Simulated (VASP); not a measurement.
A run of VASP 6.6.1 is set up as follows.

File INCAR:

```
PREC = Accurate ; ENCUT = 420
EDIFF = 1E-6 ; ISMEAR = 1
SIGMA = 0.15 ; LREAL = False
LASPH = True ; NELM = 120
ALGO = Normal ; ISIF = 2
LWAVE = False ; LCHARG = False
GGA = PE ; NBANDS = 29
GGA_COMPAT = False
```

KPOINTS

```
Automatic mesh
0
Gamma
  4 4 4
```

The input POSCAR:

```
B2Ru
1.0
    3.5087120000     -0.3716530000     -0.0644380000
   -0.0853840000      3.7763150000     -0.4937160000
    0.2979720000      0.5799360000      4.1421410000
Ru B
2 4
Direct
    0.2393456937      0.8089765150      0.1994433813
    0.6082268354      0.3686024069      0.8933891499
    0.3762366187      0.3164102110      0.4098587467
    0.1044098200      0.1126495510      0.7312548862
    0.1522185858      0.6151888078      0.6856218122
    0.7617905188      0.6088303961      0.4030675357
```

Potentials or basis: VASP PAW PBE potentials, release 64 (Ru_pv, B).

The run is started by

```sh
$ cat potpaw_PBE.64/Ru_pv/POTCAR potpaw_PBE.64/B/POTCAR > POTCAR
$ mpirun -np 1 vasp_std > vasp.out
```

Problem. Predict the pressure.

Solution. 14.5 GPa.

Problem. Predict the band gap on the k mesh.

Solution. Zero (bands 20 and 21 overlap by 0.96 eV).

Problem. What does it give for the largest force?

Solution. 2.591 eV/Å.

Stress tensor (GPa, compression positive):
```
 21.30   9.18 -12.38
  9.18  19.41  -1.06
-12.38  -1.06   2.69
```

Caveat: the k points lie up to 0.45 Å⁻¹ apart, too coarse for converged energies and pressures of a metal.

Cost: the PBE single point behind this (6 atoms in its input) took 25 s of wall time on one MPI rank of Intel Xeon 8481C. The host was shared with other jobs.
